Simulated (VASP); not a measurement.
# RbCl (Fm-3m) in VASP: a series of runs, part 3 of 3

VASP 6.6.1.

### Step 5. Density of states, PBEsol

File POSCAR:

```
RbCl
1.0
    0.0000000000      3.3087073290      3.3087073290
    3.3087073290      0.0000000000      3.3087073290
    3.3087073290      3.3087073290      0.0000000000
Rb Cl
1 1
Direct
    0.0000000000      0.0000000000      0.0000000000
    0.5000000000      0.5000000000      0.5000000000
```

File INCAR.step1:

```
SYSTEM = RbCl
PREC = Accurate ; ENCUT = 400
EDIFF = 1E-6 ; ISMEAR = -1
SIGMA = 0.02 ; LREAL = .False.
LASPH = .True. ; NELM = 120
ALGO = Normal ; ISIF = 2
LWAVE = .False. ; LCHARG = .True.
GGA = PS ; NBANDS = 15
GGA_COMPAT = .False. ; NEDOS = 2001
LORBIT = 11
```

File KPOINTS.step1:

```
Automatic mesh
0
Gamma
  8 8 8
  0 0 0
```

File INCAR.step2:

```
SYSTEM = RbCl
PREC = Accurate ; ENCUT = 400
EDIFF = 1E-6 ; ISMEAR = -5
SIGMA = 0.02 ; LREAL = .False.
LASPH = .True. ; NELM = 120
ALGO = Normal ; ISIF = 2
LWAVE = .False. ; LCHARG = .False.
GGA = PS ; LORBIT = 10
NEDOS = 1001 ; ICHARG = 11
GGA_COMPAT = .False.
```

File KPOINTS.step2:

```
Automatic mesh
0
Gamma
  12 12 12
  0 0 0
```

Potentials or basis: VASP PAW PBE potentials, release 64 (Rb_sv, Cl).

Launch:

```bash
cat potpaw_PBE.64/Rb_sv/POTCAR potpaw_PBE.64/Cl/POTCAR > POTCAR
cp INCAR.step1 INCAR
cp KPOINTS.step1 KPOINTS
mpirun -np 1 vasp_std > vasp.out
cp INCAR.step2 INCAR
cp KPOINTS.step2 KPOINTS
mpirun -np 1 vasp_std > vasp.out
```

OUTCAR:

```text
SYSTEM = RbCl
   PREC = Accurate
   ENCUT = 400
   EDIFF = 1E-6
   ISMEAR = -5
   LREAL = .False.
   LASPH = .True.
   NELM = 120
   ISIF = 2
   GGA = PS
   LORBIT = 10
   ICHARG = 11

 ion  position               nearest neighbor table
   1  0.000  0.000  0.000-   2 3.31   2 3.31   2 3.31   2 3.31   2 3.31   2 3.31
   2  0.500  0.500  0.500-   1 3.31   1 3.31   1 3.31   1 3.31   1 3.31   1 3.31

  LATTYP: Found a face centered cubic cell.
 ALAT       =     6.6174146580

  Lattice vectors:

 A1 = (   0.0000000000,   3.3087073290,   3.3087073290)
 A2 = (   3.3087073290,   0.0000000000,   3.3087073290)
 A3 = (   3.3087073290,   3.3087073290,   0.0000000000)

Analysis of symmetry for initial positions (statically):
=====================================================================
 Subroutine PRICEL returns:
 Original cell was already a primitive cell.

 Routine SETGRP: Setting up the symmetry group for a
 face centered cubic supercell.

 Subroutine GETGRP returns: Found 48 space group operations
 (whereof 48 operations were pure point group operations)
 out of a pool of 48 trial point group operations.

The static configuration has the point symmetry O_h .
[... 178 lines left out ...]
      8      -2.0099      2.00000
      9       2.7865      0.00000
     10       5.8879      0.00000
     11       5.8879      0.00000
     12       5.8879      0.00000
[... 331 lines left out ...]
 k-point    24 :      -0.4167    0.1667    0.0000
  band No.  band energies     occupation
      1     -25.9097      2.00000
      2     -14.0001      2.00000
      3     -10.0677      2.00000
      4     -10.0099      2.00000
      5      -9.9869      2.00000
      6      -2.7414      2.00000
      7      -2.3264      2.00000
      8      -2.3030      2.00000
      9       5.4990      0.00000
     10       5.8090      0.00000
     11       7.6438      0.00000
     12       7.9919      0.00000

 [... further k-points ...]
[... 5 lines left out ...]
  --------------------------------------------------------------------------------------
  -------------------------------------------------------------------------------------
  Total       -0.2233329     -0.2233329     -0.2233329     -0.0000000      0.0000000     -0.0000000
  in kB       -4.9392179     -4.9392179     -4.9392179     -0.0000000      0.0000000     -0.0000000
  external PRESSURE =      -4.9392179 kB  Pullay stress =       0.0000000 kB

 VOLUME and BASIS-vectors are now :
 -----------------------------------------------------------------------------
  energy-cutoff  :      400.00
  volume of cell :       72.44
      direct lattice vectors                 reciprocal lattice vectors
     0.000000000  3.308707329  3.308707329    -0.151116418  0.151116418  0.151116418
     3.308707329  0.000000000  3.308707329     0.151116418 -0.151116418  0.151116418
     3.308707329  3.308707329  0.000000000     0.151116418  0.151116418 -0.151116418

 POSITION                                       TOTAL-FORCE (eV/Angst)
 -----------------------------------------------------------------------------------
      0.00000      0.00000      0.00000         0.000000      0.000000      0.000000
      3.30871      3.30871      3.30871        -0.000000     -0.000000     -0.000000
 -----------------------------------------------------------------------------------
    total drift:                                0.000000     -0.000000     -0.000000

  FREE ENERGIE OF THE ION-ELECTRON SYSTEM (eV)
  ---------------------------------------------------
  free  energy   TOTEN  =        -6.8922591145 eV

  energy  without entropy=       -6.8922591145  energy(sigma->0) =       -6.89225911

 total charge

# of ion       s       p       d       tot
------------------------------------------
    1        1.937   5.356   0.022   7.315
    2        1.579   3.530   0.000   5.108
--------------------------------------------------
tot          3.516   8.886   0.022  12.424
```

OSZICAR.step1:

```text
N       E                     dE             d eps       ncg     rms          rms(c)
DAV:   1     0.717324242433E+02    0.71732E+02   -0.58316E+03   870   0.748E+02
DAV:   2    -0.243354054145E+01   -0.74166E+02   -0.68361E+02  1238   0.156E+02
DAV:   3    -0.706805136221E+01   -0.46345E+01   -0.46131E+01  1171   0.403E+01
DAV:   4    -0.720370783068E+01   -0.13566E+00   -0.13564E+00  1251   0.671E+00
DAV:   5    -0.720582453323E+01   -0.21167E-02   -0.21167E-02  1224   0.676E-01    0.286E+00
DAV:   6    -0.689791282850E+01    0.30791E+00   -0.42268E-01  1080   0.323E+00    0.212E+00
DAV:   7    -0.687824407728E+01    0.19669E-01   -0.93433E-02  1171   0.166E+00    0.127E+00
DAV:   8    -0.689057080310E+01   -0.12327E-01   -0.15742E-02  1110   0.761E-01    0.165E-01
DAV:   9    -0.689166444646E+01   -0.10936E-02   -0.14182E-03  1157   0.195E-01    0.863E-02
DAV:  10    -0.689223283087E+01   -0.56838E-03   -0.51713E-04   954   0.131E-01    0.147E-02
DAV:  11    -0.689225781151E+01   -0.24981E-04   -0.35051E-05  1108   0.357E-02    0.151E-02
DAV:  12    -0.689226357359E+01   -0.57621E-05   -0.22374E-05   989   0.234E-02    0.479E-03
DAV:  13    -0.689226340639E+01    0.16719E-06   -0.49075E-07   953   0.458E-03
   1 F= -.68922634E+01 E0= -.68922634E+01  d E =-.404993E-10
```

Run time: 75 s. Hardware: 1 thread of Intel Xeon 8259CL, shared host; peak memory 0.19 GiB.

What came out:

* Valence electrons inside the program's atomic spheres: Rb 7.32; Cl 5.11

Levels at points of the mesh, in eV from the valence-band top:
| k point | band 6 | band 7 | band 8 | band 9 | band 10 | band 11 |
| --- | --- | --- | --- | --- | --- | --- |
| (0.00, 0.00, 0.00) | 0.00 | 0.00 | 0.00 | 4.80 | 7.90 | 7.90 |
| (0.50, 0.00, 0.00) | -0.86 | -0.33 | -0.33 | 7.55 | 7.81 | 10.03 |
| (0.50, 0.50, 0.00) | -0.33 | -0.11 | -0.11 | 6.10 | 7.87 | 9.47 |

Caveat: the PAW data sets were made with another functional, which shifts forces and pressure a little.

### Step 6. Summary

```tsv
task	cell	k mesh for the DOS	occupations for the DOS	gap on the mesh (eV)	pressure (GPa)
electric field gradients	a = 4.679 Å, angles 60.0°, 2 atoms	-	-	4.80	-0.5
electric field gradients	a = 4.710 Å, angles 60.0°, 2 atoms	-	-	4.74	-0.8
electric field gradients	a = 4.741 Å, angles 60.0°, 2 atoms	-	-	4.69	-1.0
density of states	a = 4.679 Å, angles 60.0°, 2 atoms	12 × 12 × 12	tetrahedron	-	-
```

Alike in all rows: level PBEsol; potentials or basis VASP PAW PBE potentials, release 64 (Rb_sv, Cl); no spin polarisation; k mesh 8 × 8 × 8; cutoff (eV) 400; smearing fermi-dirac 0.02 eV.

Caveats: the PAW data sets were made with another functional, which shifts forces and pressure a little.

Absolute energies hang on the potentials; compare differences alone.
